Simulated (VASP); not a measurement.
# CrB4 in VASP: single point with PBE

Aim: the single point of CrB4 with PBE.

Program: VASP 6.6.1. These are calculated values, not measurements. Logs are shortened: lines on timing, memory, paths and dates and some standing lists are left out, and cuts for length are marked.

### 1 The cell of the first run

The cell holds a sheet with vacuum, 5 atoms: a = 2.900 Å, b = 2.900 Å, c = 30.090 Å, α = 90.00°, β = 90.00°, γ = 120.00°.

### 2 Single point, PBE, collinear spin, ferromagnetic start

The input, INCAR:

```
SYSTEM = CrB4
PREC = Accurate
ENCUT = 520
EDIFF = 1E-6
ISMEAR = -1
SIGMA = 0.05
LREAL = .False.
LASPH = .True.
NELM = 150
ALGO = Normal
ISIF = 2
LWAVE = .False.
LCHARG = .False.
ISPIN = 2
MAGMOM = 3 0 0 0 0
LORBIT = 11
LMAXMIX = 4
GGA = PE
NBANDS = 24
```

The input, KPOINTS:

```
regular mesh
0
Gamma
  11 11 1
  0 0 0
```

The input, POSCAR:

```
CrB4
1.0
    2.9001694831      0.0000028868      0.0000000000
   -1.4500872416      2.5116190043      0.0000000000
    0.0000000000      0.0000000000     30.0898400000
Cr B
1 4
Direct
    0.0000000000      0.0000000000      0.2991000000
    0.3333333333      0.6666666667      0.2489800000
    0.6666666667      0.3333333333      0.2489800000
    0.3333333333      0.6666666667      0.3492200000
    0.6666666667      0.3333333333      0.3492200000
```

Potentials or basis: VASP PAW PBE potentials, release 64 (Cr_pv, B).

On the command line:

```console
cat potpaw_PBE.64/Cr_pv/POTCAR potpaw_PBE.64/B/POTCAR > POTCAR
mpirun -np 1 vasp_std > vasp.out
```

OUTCAR:

```text
SYSTEM = CrB4
   PREC = Accurate
   ENCUT = 520
   EDIFF = 1E-6
   ISMEAR = -1
   LREAL = .False.
   LASPH = .True.
   NELM = 150
   ISIF = 2
   ISPIN = 2
   LORBIT = 11
   GGA = PE

 ion  position               nearest neighbor table
   1  0.000  0.000  0.299-   2 2.25   3 2.25   4 2.25   5 2.25   3 2.25   5 2.25   2 2.25   4 2.25
                             3 2.25   5 2.25   2 2.25   4 2.25
   2  0.333  0.667  0.249-   3 1.67   3 1.67   3 1.67   1 2.25   1 2.25   1 2.25
   3  0.667  0.333  0.249-   2 1.67   2 1.67   2 1.67   1 2.25   1 2.25   1 2.25
   4  0.333  0.667  0.349-   5 1.67   5 1.67   5 1.67   1 2.25   1 2.25   1 2.25
   5  0.667  0.333  0.349-   4 1.67   4 1.67   4 1.67   1 2.25   1 2.25   1 2.25

  LATTYP: Found a hexagonal cell.
 ALAT       =     2.9001694831
 C/A-ratio  =    10.3752005444

  Lattice vectors:

 A1 = (   2.9001694831,   0.0000028868,   0.0000000000)
 A2 = (  -1.4500872416,   2.5116190043,   0.0000000000)
 A3 = (   0.0000000000,   0.0000000000,  30.0898400000)

Analysis of symmetry for initial positions (statically):
=====================================================================
 Subroutine PRICEL returns:
 Original cell was already a primitive cell.

 Routine SETGRP: Setting up the symmetry group for a
 hexagonal supercell.

 Subroutine GETGRP returns: Found 24 space group operations
 (whereof 12 operations were pure point group operations)
 out of a pool of 24 trial point group operations.

The static configuration has the point symmetry C_6v.
 The point group associated with its full space group is D_6h.

Analysis of symmetry for dynamics (positions and initial velocities):
=====================================================================
 Subroutine PRICEL returns:
 Original cell was already a primitive cell.

 Routine SETGRP: Setting up the symmetry group for a
 hexagonal supercell.

 Subroutine GETGRP returns: Found 24 space group operations
 (whereof 12 operations were pure point group operations)
 out of a pool of 24 trial point group operations.

The dynamic configuration has the point symmetry C_6v.
 The point group associated with its full space group is D_6h.

Analysis of structural, dynamic, and magnetic symmetry:
=====================================================================
 Subroutine PRICEL returns:
 Original cell was already a primitive cell.

 Routine SETGRP: Setting up the symmetry group for a
 hexagonal supercell.

 Subroutine GETGRP returns: Found 24 space group operations
 (whereof 12 operations were pure point group operations)
 out of a pool of 24 trial point group operations.

The overall configuration has the point symmetry C_6v.
 The point group associated with its full space group is D_6h.

 Subroutine INISYM returns: Found 24 space group operations
 (whereof 12 operations are pure point group operations),
 and found     1 'primitive' translations

----------------------------------------------------------------------------------------

                                     Primitive cell

  volume of cell :     219.1782

  direct lattice vectors                    reciprocal lattice vectors
     2.900169483  0.000002887  0.000000000     0.344807237  0.199075009  0.000000000
    -1.450087242  2.511619004  0.000000000    -0.000000396  0.398149331  0.000000000
     0.000000000  0.000000000 30.089840000     0.000000000  0.000000000  0.033233809

  length of vectors
     2.900169483  2.900169483 30.089840000     0.398149331  0.398149331  0.033233809

  position of ions in fractional coordinates (direct lattice)
     0.000000000  0.000000000  0.299100000
     0.333333333  0.666666667  0.248980000
     0.666666667  0.333333333  0.248980000
     0.333333333  0.666666667  0.349220000
     0.666666667  0.333333333  0.349220000

  ion indices of the primitive-cell ions
   primitive index   ion index
                 1           1
                 2           2
                 3           3
                 4           4
                 5           5

----------------------------------------------------------------------------------------

 KPOINTS: regular mesh

Automatic generation of k-mesh.
 Grid dimensions read from file:
 generate k-points for:   11   11    1

 Generating k-lattice:

  Cartesian coordinates                     Fractional coordinates (reciprocal lattice)
     0.031346112  0.018097728  0.000000000     0.090909091  0.000000000  0.000000000
    -0.000000036  0.036195394  0.000000000     0.000000000  0.090909091  0.000000000
     0.000000000  0.000000000  0.033233809     0.000000000  0.000000000  1.000000000

  Length of vectors
     0.036195394  0.036195394  0.033233809

  Shift w.r.t. Gamma in fractional coordinates (k-lattice)
     0.000000000  0.000000000  0.000000000

 Subroutine IBZKPT returns following result:
 ===========================================

 Found     16 irreducible k-points:

 Following reciprocal coordinates:
            Coordinates               Weight
  0.000000  0.000000  0.000000      1.000000
  0.090909  0.000000  0.000000      6.000000
  0.181818  0.000000  0.000000      6.000000
  0.272727  0.000000  0.000000      6.000000
  0.363636  0.000000  0.000000      6.000000
  0.454545  0.000000  0.000000      6.000000
[... 8 lines left out ...]
  0.272727  0.272727  0.000000      6.000000
  0.363636  0.272727  0.000000      6.000000
   k-points           NKPTS =     16   k-points in BZ     NKDIM =     16   number of bands    NBANDS=     24
   number of dos      NEDOS =    301   number of ions     NIONS =      5
   total plane-waves  NPLWV = 129024
   dimension x,y,z NGX =    24 NGY =   24 NGZ =  224
   dimension x,y,z NGXF=    48 NGYF=   48 NGZF=  448
   ions per type =               1   4
   NGX,Y,Z   is equivalent  to a cutoff of  13.76, 13.76, 12.38 a.u.
   NGXF,Y,Z  is equivalent  to a cutoff of  27.51, 27.51, 24.75 a.u.
 SYSTEM =  CrB4
   PREC   = accura    normal or accurate (medium, high low for compatibility)
   ISTART =      0    job   : 0-new  1-cont  2-samecut
   ICHARG =      2    charge: 1-file 2-atom 10-const
   ISPIN  =      2    spin polarized calculation?
   LNONCOLLINEAR =      F non collinear calculations
   LSORBIT =      F    spin-orbit coupling
   LASPH  =      T    aspherical Exc in radial PAW
   ENCUT  =  520.0 eV  38.22 Ry    6.18 a.u.   5.39  5.39 55.95*2*pi/ulx,y,z
   NELM   =    150;   NELMIN=  2; NELMDL= -5     # of ELM steps
   EDIFF  = 0.1E-05   stopping-criterion for ELM
   LREAL  =      F    real-space projection
[... 7 lines left out ...]
   TEBEG  =    0.0;   TEEND  =   0.0 temperature during run
   PSTRESS=    0.0 pullay stress
   NELECT =      24.0000    total number of electrons
   NUPDOWN=      -1.0000    fix difference up-down
   EMIN   =  10.00;   EMAX   =-10.00  energy-range for DOS
   EFERMI =   0.00;   METHOD = LEGACY
   ISMEAR =    -1;   SIGMA  =   0.05  broadening in eV -4-tet -1-fermi 0-gaus
   EFERMI_NEDOS =   21; number of points for ismear=-14 and -15
   IALGO  =     38    algorithm
   IMIX   =      4    mixing-type and parameters
     AMIX     =   0.40;   BMIX     =  1.00
     AMIX_MAG =   1.60;   BMIX_MAG =  1.00
  volume/ion in A,a.u.               =      43.84       295.82
  Fermi-wavevector in a.u.,A,eV,Ry     =   0.783212  1.480057  8.346106  0.613421
  Thomas-Fermi vector in A             =   1.887094
   LORBIT       =     11    0 simple, 1 ext, 2 COOP (PROOUT), +10 PAW based schemes
   GGA     = PE    functional components
   LHFCALC =     F    Hartree Fock is set to
   AEXX    =    0.0000 exact exchange contribution
   IVDW    =     0    specifies the selected vdW correction
   LEPSILON=     F    determine dielectric tensor
   LRPA    =     F    only Hartree local field effects (RPA)
 spin polarized calculation
  energy-cutoff  :      520.00
  volume of cell :      219.18
 maximum number of plane-waves:      6003
 NGX is ok and might be reduce to    24

 number of electron      24.0000006 magnetization      -0.0000221

 number of electron      24.0000006 magnetization       0.0000201

 Free energy of the ion-electron system (eV)
  ---------------------------------------------------
  ext. energy  EPLUGINS =         0.00000000
  ---------------------------------------------------
  free energy    TOTEN  =       -35.56368996 eV

  energy without entropy =      -35.55715360  energy(sigma->0) =      -35.56042178

 E-fermi :  -4.0712     XC(G=0):  -2.7285

 val. band max:       -4.1634146318   @ k =   0.1818   0.1818   0.0000
 cond. band min:      -4.0140344263   @ k =   0.1818   0.1818   0.0000
 fundamental gap:      0.1493802055
 Fermi energy:        -4.0711688034

 spin component 1

 k-point     1 :       0.0000    0.0000    0.0000
  band No.  band energies     occupation
      1     -47.6535      1.00000
      2     -47.4000      1.00000
      3     -47.4000      1.00000
      4     -16.7665      1.00000
      5     -15.0268      1.00000
      6      -9.5624      1.00000
[... 421 lines left out ...]
     23       8.0912      0.00000
     24       8.6438      0.00000
 Fermi energy:        -4.0711688034

 spin component 2

 k-point     1 :       0.0000    0.0000    0.0000
  band No.  band energies     occupation
      1     -47.6534      1.00000
      2     -47.4000      1.00000
      3     -47.4000      1.00000
      4     -16.7665      1.00000
      5     -15.0268      1.00000
      6      -9.5624      1.00000
[... 421 lines left out ...]
     23       8.0911      0.00000
     24       8.6436      0.00000

------------------------ aborting loop because EDIFF is reached ----------------------------------------

  FORCE on cell =-STRESS in cart. coord.  units (eV):
  Direction    XX          YY          ZZ          XY          YZ          ZX
  --------------------------------------------------------------------------------------
  -------------------------------------------------------------------------------------
  Total        0.0458476      0.0458476      0.0155387     -0.0000000      0.0000000     -0.0000000
  in kB        0.3351430      0.3351430      0.1135872     -0.0000000      0.0000000     -0.0000000
  external PRESSURE =       0.2612911 kB  Pullay stress =       0.0000000 kB

 VOLUME and BASIS-vectors are now :
 -----------------------------------------------------------------------------
  energy-cutoff  :      520.00
  volume of cell :      219.18
      direct lattice vectors                 reciprocal lattice vectors
     2.900169483  0.000002887  0.000000000     0.344807237  0.199075009  0.000000000
    -1.450087242  2.511619004  0.000000000    -0.000000396  0.398149331  0.000000000
     0.000000000  0.000000000 30.089840000     0.000000000  0.000000000  0.033233809

 POSITION                                       TOTAL-FORCE (eV/Angst)
 -----------------------------------------------------------------------------------
      0.00000      0.00000      8.99987        -0.000000     -0.000000      0.000000
     -0.00000      1.67441      7.49177        -0.000000      0.000000     -0.007202
      1.45008      0.83721      7.49177         0.000000     -0.000000     -0.007202
     -0.00000      1.67441     10.50797        -0.000000      0.000000      0.007202
      1.45008      0.83721     10.50797        -0.000000      0.000000      0.007202
 -----------------------------------------------------------------------------------
    total drift:                                0.000000      0.000000     -0.000002

  FREE ENERGIE OF THE ION-ELECTRON SYSTEM (eV)
  ---------------------------------------------------
  free  energy   TOTEN  =       -35.5636899551 eV

  energy  without entropy=      -35.5571535995  energy(sigma->0) =      -35.56042178

 total charge

# of ion       s       p       d       tot
------------------------------------------
    1        0.335   6.416   4.259  11.010
    2        0.737   1.275   0.000   2.012
    3        0.737   1.275   0.000   2.012
    4        0.737   1.275   0.000   2.012
    5        0.737   1.275   0.000   2.012
--------------------------------------------------
tot          3.282  11.515   4.259  19.057

 magnetization (x)

# of ion       s       p       d       tot
------------------------------------------
    1        0.000   0.000   0.000   0.000
    2        0.000  -0.000   0.000  -0.000
    3        0.000  -0.000   0.000  -0.000
    4        0.000  -0.000   0.000  -0.000
    5        0.000  -0.000   0.000  -0.000
--------------------------------------------------
tot          0.000  -0.000   0.000   0.000
```

Run time: 6 min. Hardware: 1 thread of AMD EPYC 7R13 (Zen 3), shared host; peak memory 0.47 GiB.

What came out:

```yaml
Free_energy: -35.5637 eV
Largest_force: 0.007 eV/Å
Band_gap_on_the_k_mesh: 0.15 eV
Net_moment: 0.00 μB per cell
Valence_electrons_inside_the_program's_atomic_spheres: Cr 11.01; B 2.01
```

Forces on the atoms (eV/Å):
```
Cr   0.000  0.000  0.000
B    0.000  0.000 -0.007
B    0.000  0.000 -0.007
B    0.000  0.000  0.007
B    0.000  0.000  0.007
```

Caveat: the moments typed at the start vanished in this run.
